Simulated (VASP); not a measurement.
Wanted: the native input for a VASP 6.6.1 run.

```yaml
Task: single point
Functional: HSE06
Potentials_or_basis: VASP PAW PBE potentials, release 64 (Cu, O)
Cutoff: 520 eV
k_mesh: 6 × 6 × 4
Occupations: fermi-dirac, width 0.05 eV
Spin: no spin polarisation
Dipole_correction: no
Grid_for_exact_exchange_PRECFOCK: Normal
Further_INCAR_settings: ALGO = Normal; EDIFF = 1e-06; NBANDS = 25
Share_of_exact_exchange: 0.25
Screening_parameter: 0.2079 1/Å
```

CuO:

```
Cu O
1.0
     2.34465   -1.71340    0.00000
     2.34465    1.71340    0.00000
    -0.86055    0.00000    5.05944
Cu O
2 2
Direct
  0.49680 0.00320 0.50000
  0.00320 0.49680 0.00000
  0.40560 0.57140 0.75370
  0.57140 0.40560 0.25370
```

One way to write it, as run:

POSCAR

```
CuO
1.0
    2.3446500000     -1.7134000000      0.0000000000
    2.3446500000      1.7134000000      0.0000000000
   -0.8605543552      0.0000000000      5.0594363927
Cu O
2 2
Direct
    0.4968000000      0.0032000000      0.5000000000
    0.0032000000      0.4968000000      0.0000000000
    0.4056000000      0.5714000000      0.7537000000
    0.5714000000      0.4056000000      0.2537000000
```

INCAR.step1

```
  ALGO = Normal
  EDIFF = 1E-5
  ENCUT = 520
  GGA = PE
  ISIF = 2
  ISMEAR = -1
  KPAR = 4
  LASPH = T
  LCHARG = F
  LREAL = F
  LWAVE = T
  NBANDS = 25
  NELM = 80
  PREC = Accurate
  SIGMA = 0.05
```

INCAR.step2

```
  ALGO = Normal
  EDIFF = 1E-6
  ENCUT = 520
  GGA = PE
  HFSCREEN = 0.2079
  ISIF = 2
  ISMEAR = -1
  ISTART = 1
  KPAR = 4
  LASPH = T
  LCHARG = F
  LHFCALC = T
  LREAL = F
  LWAVE = F
  NBANDS = 25
  NELM = 80
  PREC = Accurate
  PRECFOCK = Normal
  SIGMA = 0.05
```

KPOINTS

```
k-points
0
Gamma
  6 6 4
```

Potentials or basis: VASP PAW PBE potentials, release 64 (Cu, O).

Launch:

```console
$ cat potpaw_PBE.64/Cu/POTCAR potpaw_PBE.64/O/POTCAR > POTCAR
$ cp INCAR.step1 INCAR
$ mpirun -np 4 vasp_std > vasp.out
$ cp INCAR.step2 INCAR
$ mpirun -np 4 vasp_std > vasp.out
```

Results of the run:

```
Pressure               : 0.7 GPa
Largest force          : 0.721 eV/Å
Band gap on the k mesh : zero (bands 17 and 18 overlap by 0.86 eV)
```

Caveat: the k points lie up to 0.38 Å⁻¹ apart, too coarse for converged energies and pressures of a metal; the PAW data sets were made with another functional, which shifts forces and pressure a little.

Wall time 76 min on 4 MPI ranks on Intel(R) Xeon(R) Platinum 8259CL CPU @ 2.50GHz (Skylake/Cascade Lake), on a shared host, peak memory 0.31 GiB a rank.
